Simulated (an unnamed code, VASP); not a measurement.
# Two plane-wave programs on Sc2GeTe5

Contents of INCAR:

```
SYSTEM = Sc2GeTe5
PREC = Accurate ; ENCUT = 600
EDIFF = 1E-6 ; ISMEAR = 0
SIGMA = 0.2 ; LREAL = .FALSE.
LASPH = .TRUE. ; NELM = 80
ALGO = Normal ; ISIF = 3
LWAVE = .FALSE. ; LCHARG = .FALSE.
GGA = PE ; IBRION = 2
NSW = 36 ; EDIFFG = -0.08
```

File KPOINTS:

```
regular mesh
0
G
  4 4 2
  0 0 0
```

POSCAR

```
Sc2GeTe5
1.0
    2.4670263400     -4.1945965700      0.0000000000
    2.4670263400      4.1945965700      0.0000000000
    0.0000000000      0.0000000000     11.1488534800
Sc Ge Te
2 1 5
Direct
    0.7568356300      0.2431643700      0.5000000000
    0.2431643700      0.7568356300      0.5000000000
    0.0000000000      0.0000000000      0.0000000000
    0.1751290500      0.8248709500      0.2422735300
    0.8248709500      0.1751290500      0.2422735300
    0.1751290500      0.8248709500      0.7577264700
    0.8248709500      0.1751290500      0.7577264700
    0.5000000000      0.5000000000      0.5000000000
```

Input for the unnamed code:

```yaml
crystal:
  lattice:
    - [2.46702634, -4.19459657, 0.0]
    - [2.46702634, 4.19459657, 0.0]
    - [0.0, 0.0, 11.14885348]
  atoms:
    - { symbol: Sc, position: [0.75683563, 0.24316437, 0.5] }
    - { symbol: Sc, position: [0.24316437, 0.75683563, 0.5] }
    - { symbol: Ge, position: [0.0, 0.0, 0.0] }
    - { symbol: Te, position: [0.17512905, 0.82487095, 0.24227353] }
    - { symbol: Te, position: [0.82487095, 0.17512905, 0.24227353] }
    - { symbol: Te, position: [0.17512905, 0.82487095, 0.75772647] }
    - { symbol: Te, position: [0.82487095, 0.17512905, 0.75772647] }
    - { symbol: Te, position: [0.5, 0.5, 0.5] }
basis:
  ecutwfc: 420
kpoints:
  mp_grid: { grid: [4, 4, 2] }
hamiltonian:
  xc: pbe
scf:
  occupations: { method: gaussian, width: 0.2 }
  lower_state_search: "off"
output:
  forces: true
  stress: true
  eigenvalues: true
relax:
  adjacent_minimum: "off"
  f_tol: 0.08
  max_steps: 16
  cell: { stress_tol: 0.8 }
```

Alike in both runs: task relaxation of cell and atoms; functional PBE; k mesh 4 × 4 × 2; occupations gaussian, width 0.2 eV; no spin polarisation.

|  | VASP | unnamed code |
| --- | --- | --- |
| version | VASP 6.6.1 | unnamed code |
| potentials or method | VASP PAW PBE potentials, release 64 (Sc_sv, Ge_d, Te), cutoff 600 eV | scalar-relativistic, plane waves, PAW |
| valence electrons in the cell | 66 | 116 |

|  | VASP | unnamed code | unnamed code less VASP |
| --- | --- | --- | --- |
| gap on the k mesh at the Fermi level, each at its own relaxed structure (eV) | none | none | - |
| relaxed volume (Å³/atom) | 33.26 | 33.31 | +0.054 |
| relaxed cell length with the largest relative difference (Å) | 5.461 | 5.490 | +0.0288 |

A gap of «none» marks a metal or a gap that the smearing closes. VASP's potentials hold 66 valence electrons a cell and the unnamed code's 116, so a difference there can come from the potentials and not from the codes.

The k mesh is coarse, so the values compare programs but aren't converged. Neither program's run includes spin-orbit coupling. Noted on VASP's run: the volume moved by over 15 %.

Time and hardware:

- unnamed code: 117 s of wall time on 1 thread of an Intel Xeon 6975P-C (Granite Rapids), started by `dft run input.yaml --threads 1 --pin off --max-ram 2560MiB --backend cpu --events-out ev --progress --plain --runs-dir out`.

Each time is that of a single run on a shared host, so it is rough. The unnamed code's time covers its whole relaxation, of 15 steps. The unnamed code was a development build. These times show the scale of the cost.
